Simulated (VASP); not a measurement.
# Li (Fm-3m) in VASP: a series of runs

Runs on Li. Level: PBEsol. Tasks: single point, relaxation of cell and atoms.

Program: VASP 6.6.1. These are calculated values, not measurements. Logs are shortened: lines on timing, memory, paths and dates and some standing lists are left out, and cuts for length are marked.

### Step 1. The cell of the first run

Symmetry: Fm-3m, No. 225, cubic system. Conventional cell: a = 4.321 Å, b = 4.321 Å, c = 4.321 Å, α = 90.00°, β = 90.00°, γ = 90.00°. Li (site symmetry m-3m) has 12 Li at 3.06 Å within 4.0 Å.

This isn't the form of Li at room conditions, which is bcc.

### Step 2. Single point, PBEsol

File INCAR:

```
SYSTEM = Li
PREC = Accurate
ENCUT = 520
EDIFF = 1E-6
ISMEAR = 0
SIGMA = 0.1
LREAL = .FALSE.
LASPH = .TRUE.
NELM = 80
ALGO = Fast
ISIF = 2
LWAVE = .FALSE.
LCHARG = .FALSE.
GGA = PS
NBANDS = 8
```

File KPOINTS:

```
Automatic mesh
0
G
  16 16 16
  0 0 0
```

File POSCAR:

```
Li
1.0
    0.0000000000      2.1607322371      2.1607322371
    2.1607322371      0.0000000000      2.1607322371
    2.1607322371      2.1607322371      0.0000000000
Li
1
Direct
    0.0000000000      0.0000000000      0.0000000000
```

Potentials or basis: VASP PAW PBE potentials, release 64 (Li_sv).

Run with:

```sh
$ cat potpaw_PBE.64/Li_sv/POTCAR > POTCAR
$ mpirun -np 1 vasp_std > vasp.out
```

OUTCAR:

```text
SYSTEM = Li
   PREC = Accurate
   ENCUT = 520
   EDIFF = 1E-6
   ISMEAR = 0
   LREAL = .FALSE.
   LASPH = .TRUE.
   NELM = 80
   ISIF = 2
   GGA = PS

 ion  position               nearest neighbor table
   1  0.000  0.000  0.000-

  LATTYP: Found a face centered cubic cell.
 ALAT       =     4.3214644742

  Lattice vectors:

 A1 = (   0.0000000000,   2.1607322371,   2.1607322371)
 A2 = (   2.1607322371,   0.0000000000,   2.1607322371)
 A3 = (   2.1607322371,   2.1607322371,   0.0000000000)

Analysis of symmetry for initial positions (statically):
=====================================================================
 Subroutine PRICEL returns:
 Original cell was already a primitive cell.

 Routine SETGRP: Setting up the symmetry group for a
 face centered cubic supercell.

 Subroutine GETGRP returns: Found 48 space group operations
 (whereof 48 operations were pure point group operations)
 out of a pool of 48 trial point group operations.

The static configuration has the point symmetry O_h .

Analysis of symmetry for dynamics (positions and initial velocities):
=====================================================================
 Subroutine PRICEL returns:
 Original cell was already a primitive cell.

 Routine SETGRP: Setting up the symmetry group for a
 face centered cubic supercell.

 Subroutine GETGRP returns: Found 48 space group operations
 (whereof 48 operations were pure point group operations)
 out of a pool of 48 trial point group operations.

The dynamic configuration has the point symmetry O_h .

 Subroutine INISYM returns: Found 48 space group operations
 (whereof 48 operations are pure point group operations),
 and found     1 'primitive' translations

----------------------------------------------------------------------------------------

                                     Primitive cell

  volume of cell :      20.1759

  direct lattice vectors                    reciprocal lattice vectors
     0.000000000  2.160732237  2.160732237    -0.231403036  0.231403036  0.231403036
     2.160732237  0.000000000  2.160732237     0.231403036 -0.231403036  0.231403036
     2.160732237  2.160732237  0.000000000     0.231403036  0.231403036 -0.231403036

  length of vectors
     3.055736834  3.055736834  3.055736834     0.400801816  0.400801816  0.400801816

  position of ions in fractional coordinates (direct lattice)
     0.000000000  0.000000000  0.000000000

  ion indices of the primitive-cell ions
   primitive index   ion index
                 1           1

----------------------------------------------------------------------------------------

 KPOINTS: Automatic mesh

Automatic generation of k-mesh.
 Grid dimensions read from file:
 generate k-points for:   16   16   16

 Generating k-lattice:

  Cartesian coordinates                     Fractional coordinates (reciprocal lattice)
    -0.014462690  0.014462690  0.014462690     0.062500000  0.000000000  0.000000000
     0.014462690 -0.014462690  0.014462690     0.000000000  0.062500000  0.000000000
     0.014462690  0.014462690 -0.014462690     0.000000000  0.000000000  0.062500000

  Length of vectors
     0.025050113  0.025050113  0.025050113

  Shift w.r.t. Gamma in fractional coordinates (k-lattice)
     0.000000000  0.000000000  0.000000000

 Subroutine IBZKPT returns following result:
 ===========================================

 Found    145 irreducible k-points:

 Following reciprocal coordinates:
            Coordinates               Weight
  0.000000  0.000000  0.000000      1.000000
  0.062500  0.000000  0.000000      8.000000
  0.125000  0.000000  0.000000      8.000000
  0.187500  0.000000  0.000000      8.000000
  0.250000  0.000000  0.000000      8.000000
  0.312500  0.000000  0.000000      8.000000
[... 16 lines left out ...]
 -0.125000  0.062500  0.000000     24.000000
 -0.062500  0.062500  0.000000     12.000000
 [... further k-points ...]
   k-points           NKPTS =    145   k-points in BZ     NKDIM =    145   number of bands    NBANDS=      8
   number of dos      NEDOS =    301   number of ions     NIONS =      1
   total plane-waves  NPLWV =  13824
   dimension x,y,z NGX =    24 NGY =   24 NGZ =   24
   dimension x,y,z NGXF=    48 NGYF=   48 NGZF=   48
   ions per type =               1
   NGX,Y,Z   is equivalent  to a cutoff of  13.06, 13.06, 13.06 a.u.
   NGXF,Y,Z  is equivalent  to a cutoff of  26.11, 26.11, 26.11 a.u.
 SYSTEM =  Li
   PREC   = accura    normal or accurate (medium, high low for compatibility)
   ISTART =      0    job   : 0-new  1-cont  2-samecut
   ICHARG =      2    charge: 1-file 2-atom 10-const
   ISPIN  =      1    spin polarized calculation?
   LNONCOLLINEAR =      F non collinear calculations
   LSORBIT =      F    spin-orbit coupling
   LASPH  =      T    aspherical Exc in radial PAW
   ENCUT  =  520.0 eV  38.22 Ry    6.18 a.u.   5.68  5.68  5.68*2*pi/ulx,y,z
   NELM   =     80;   NELMIN=  2; NELMDL= -5     # of ELM steps
   EDIFF  = 0.1E-05   stopping-criterion for ELM
   LREAL  =      F    real-space projection
   EDIFFG = 0.1E-04   stopping-criterion for IOM
   NSW    =      0    number of steps for IOM
   IBRION =     -1    ionic relax: 0-MD 1-quasi-New 2-CG
   NFREE  =      0    steps in history (QN), initial steepest desc. (CG)
   ISIF   =      2    stress and relaxation
   ISYM   =      2    0-nonsym 1-usesym 2-fastsym
   POTIM  = 0.5000    time-step for ionic-motion
   TEBEG  =    0.0;   TEEND  =   0.0 temperature during run
   PSTRESS=    0.0 pullay stress
   NELECT =       3.0000    total number of electrons
   NUPDOWN=      -1.0000    fix difference up-down
   EMIN   =  10.00;   EMAX   =-10.00  energy-range for DOS
   EFERMI =   0.00;   METHOD = LEGACY
   ISMEAR =     0;   SIGMA  =   0.10  broadening in eV -4-tet -1-fermi 0-gaus
   EFERMI_NEDOS =   21; number of points for ismear=-14 and -15
   IALGO  =     68    algorithm
   IMIX   =      4    mixing-type and parameters
     AMIX     =   0.40;   BMIX     =  1.00
     AMIX_MAG =   1.60;   BMIX_MAG =  1.00
  volume/ion in A,a.u.               =      20.18       136.15
  Fermi-wavevector in a.u.,A,eV,Ry     =   0.867303  1.638965 10.234505  0.752215
  Thomas-Fermi vector in A             =   1.985818
   LORBIT       =      0    0 simple, 1 ext, 2 COOP (PROOUT), +10 PAW based schemes
   GGA     = PS    functional components
   LHFCALC =     F    Hartree Fock is set to
   AEXX    =    0.0000 exact exchange contribution
   IVDW    =     0    specifies the selected vdW correction
   LEPSILON=     F    determine dielectric tensor
   LRPA    =     F    only Hartree local field effects (RPA)
 non-spin polarized calculation
 RMM-DIIS sequential band-by-band and
 Gauss-broadening in eV      SIGMA  =   0.10
  energy-cutoff  :      520.00
  volume of cell :       20.18
 maximum number of plane-waves:       560
   NGX = 11   NGY = 11   NGZ = 11

 number of electron       2.9999995 magnetization

 Free energy of the ion-electron system (eV)
  ---------------------------------------------------
  ext. energy  EPLUGINS =         0.00000000
  ---------------------------------------------------
  free energy    TOTEN  =        -1.97028631 eV

  energy without entropy =       -1.96805737  energy(sigma->0) =       -1.96917184

 E-fermi :   0.6178     XC(G=0):  -7.0292

 val. band max:        0.5539416663   @ k =   0.4375   0.3750   0.0625
 cond. band min:       0.6198363057   @ k =   0.5000   0.0000   0.0000
 fundamental gap:      0.0658946394
 Fermi energy:         0.6177592390

 k-point     1 :       0.0000    0.0000    0.0000
  band No.  band energies     occupation
      1     -45.2684      2.00000
      2      -2.9214      2.00000
      3      15.0600      0.00000
      4      15.0600      0.00000
      5      15.0600      0.00000
      6      18.9116      0.00000
      7      18.9116      0.00000
      8      18.9117      0.00000

 k-point     2 :       0.0625    0.0000    0.0000
  band No.  band energies     occupation
      1     -45.2677      2.00000
      2      -2.8515      2.00000
      3      14.2719      0.00000
      4      14.8953      0.00000
      5      14.8953      0.00000
      6      18.2416      0.00000
      7      19.2011      0.00000
      8      19.2011      0.00000

 k-point     3 :       0.1250    0.0000    0.0000
  band No.  band energies     occupation
      1     -45.2656      2.00000
      2      -2.6419      2.00000
      3      12.5135      0.00000
      4      14.5264      0.00000
      5      14.5265      0.00000
      6      18.1469      0.00000
      7      19.8462      0.00000
      8      19.8462      0.00000

 k-point     4 :       0.1875    0.0000    0.0000
  band No.  band energies     occupation
      1     -45.2626      2.00000
      2      -2.2931      2.00000
      3      10.5490      0.00000
      4      14.1318      0.00000
      5      14.1318      0.00000
      6      18.3953      0.00000
      7      20.0746      0.00000
      8      20.0747      0.00000

 k-point     5 :       0.2500    0.0000    0.0000
  band No.  band energies     occupation
      1     -45.2588      2.00000
      2      -1.8068      2.00000
      3       8.6468      0.00000
      4      13.8014      0.00000
      5      13.8014      0.00000
      6      18.6314      0.00000
      7      19.3803      0.00000
      8      19.3803      0.00000
[... 177 lines left out ...]
 k-point    22 :      -0.1875    0.0625    0.0000
  band No.  band energies     occupation
      1     -45.2608      2.00000
      2      -2.0828      2.00000
      3       9.9159      0.00000
      4      12.8836      0.00000
      5      14.7035      0.00000
      6      18.3409      0.00000
      7      19.3959      0.00000
      8      19.7315      0.00000

 k-point    23 :      -0.1250    0.0625    0.0000
  band No.  band energies     occupation
      1     -45.2641      2.00000
      2      -2.4785      2.00000
      3      11.8476      0.00000
      4      13.2802      0.00000
      5      15.0197      0.00000
      6      18.0747      0.00000
      7      19.5710      0.00000
      8      20.5600      0.00000

 k-point    24 :      -0.0625    0.0625    0.0000
  band No.  band energies     occupation
      1     -45.2665      2.00000
      2      -2.7350      2.00000
      3      13.6069      0.00000
      4      13.8528      0.00000
      5      15.1310      0.00000
      6      17.9267      0.00000
      7      19.1626      0.00000
      8      20.3322      0.00000

 [... further k-points ...]

------------------------ aborting loop because EDIFF is reached ----------------------------------------

  FORCE on cell =-STRESS in cart. coord.  units (eV):
  Direction    XX          YY          ZZ          XY          YZ          ZX
  --------------------------------------------------------------------------------------
  -------------------------------------------------------------------------------------
  Total       -0.0090187     -0.0090187     -0.0090187     -0.0000000     -0.0000000     -0.0000000
  in kB       -0.7161794     -0.7161794     -0.7161794     -0.0000000     -0.0000000     -0.0000000
  external PRESSURE =      -0.7161794 kB  Pullay stress =       0.0000000 kB

 VOLUME and BASIS-vectors are now :
 -----------------------------------------------------------------------------
  energy-cutoff  :      520.00
  volume of cell :       20.18
      direct lattice vectors                 reciprocal lattice vectors
     0.000000000  2.160732237  2.160732237    -0.231403036  0.231403036  0.231403036
     2.160732237  0.000000000  2.160732237     0.231403036 -0.231403036  0.231403036
     2.160732237  2.160732237  0.000000000     0.231403036  0.231403036 -0.231403036

 POSITION                                       TOTAL-FORCE (eV/Angst)
 -----------------------------------------------------------------------------------
      0.00000      0.00000      0.00000         0.000000      0.000000      0.000000
 -----------------------------------------------------------------------------------
    total drift:                               -0.000000      0.000000     -0.000000

  FREE ENERGIE OF THE ION-ELECTRON SYSTEM (eV)
  ---------------------------------------------------
  free  energy   TOTEN  =        -1.9702863098 eV

  energy  without entropy=       -1.9680573699  energy(sigma->0) =       -1.96917184
```

Run time: 15 s. Hardware: 1 thread of Intel Xeon Platinum 8259CL at 2.50GHz (Skylake/Cascade Lake), shared host; peak memory 0.13 GiB.

Results:

```
Free energy            : -1.9703 eV
Band gap on the k mesh : zero (an odd number of electrons rules out a gap without spin polarisation)
```

Levels at points of the mesh, in eV from the Fermi level:
```csv
k point,band 1,band 2,band 3,band 4,band 5,band 6
"(0.00, 0.00, 0.00)",-45.89,-3.54,14.44,14.44,14.44,18.29
"(0.50, 0.00, 0.00)",-45.87,0.00,2.97,12.71,12.71,16.64
"(0.50, 0.50, 0.00)",-45.86,1.55,4.75,8.49,8.49,10.67
```

Caveat: the cutoff is under 1.25 times the usual one of these potentials, so pressure, stress and relaxed cells hold a basis-set (Pulay) error; the PAW data sets were made with another functional, which shifts forces and pressure a little.

### Step 3. Relaxation of cell and atoms, PBEsol

This run uses another cell than the first one, of 20.35 Å³/atom.

File INCAR:

```
SYSTEM = Li
  ALGO = Normal
  EDIFF = 1E-7
  EDIFFG = -0.005
  ENCUT = 600
  GGA = PS
  IBRION = 2
  ISIF = 3
  ISMEAR = 0
  LASPH = .TRUE.
  LCHARG = .FALSE.
  LREAL = .FALSE.
  LWAVE = .FALSE.
  NELM = 100
  NSW = 100
  PREC = Accurate
  SIGMA = 0.1
```

File KPOINTS:

```
k-points
0
G
  16 16 16
  0 0 0
```

File POSCAR:

```
Li
1.0
    0.0000000000      2.1668323349      2.1668323349
    2.1668323349      0.0000000000      2.1668323349
    2.1668323349      2.1668323349      0.0000000000
Li
1
Direct
    0.0000000000      0.0000000000      0.0000000000
```

Potentials or basis: VASP PAW PBE potentials, release 64 (Li_sv).

Run with:

```sh
$ cat potpaw_PBE.64/Li_sv/POTCAR > POTCAR
$ mpirun -np 1 vasp_std > vasp.out
```

It took 16 s on 1 thread of Intel Xeon Platinum 8259CL at 2.50GHz (Skylake/Cascade Lake), shared host; peak memory 0.13 GiB.

It converged, with:

```
Free energy                           : -1.9710 eV
Relaxed volume                        : 20.00 Å³/atom
Relaxed cell                          : a = 3.047 Å, b = 3.047 Å, c = 3.047 Å, α = 60.00°, β = 60.00°, γ = 60.00°
Space group after relaxing (to 0.1 Å) : Fm-3m (No. 225)
Energy gained by relaxing             : 0.3 meV/atom
Ionic steps                           : 3
Pressure after relaxing               : 0.0 GPa
Band gap on the k mesh                : zero (an odd number of electrons rules out a gap without spin polarisation)
```

Step by step:
```
step  energy change (eV)  largest force (eV/Å)  pressure (GPa)  volume (Å³)
   1              0.0000                0.0000           -0.23        20.35
   2             -0.0001                0.0000           -0.18        20.26
   3             -0.0003                0.0000           -0.01        20.00
```

Final structure:
```xyz
1
Lattice="0.0000 2.1544 2.1544 2.1544 0.0000 2.1544 2.1544 2.1544 0.0000" Properties=species:S:1:pos:R:3 pbc="T T T"
Li    0.0000    0.0000    0.0000
```

Levels at points of the mesh, in eV from the Fermi level:
```csv
k point,band 1,band 2,band 3,band 4,band 5
"(0.00, 0.00, 0.00)",-45.86,-3.55,14.53,14.53,14.53
"(0.50, 0.00, 0.00)",-45.84,0.00,3.00,12.79,12.79
"(0.50, 0.50, 0.00)",-45.84,1.56,4.78,8.54,8.54
```

Caveat: the cutoff is under 1.25 times the usual one of these potentials, so pressure, stress and relaxed cells hold a basis-set (Pulay) error; the PAW data sets were made with another functional, which shifts forces and pressure a little.

The gap in the log of VASP goes by the Fermi energy; the results here count the filled bands.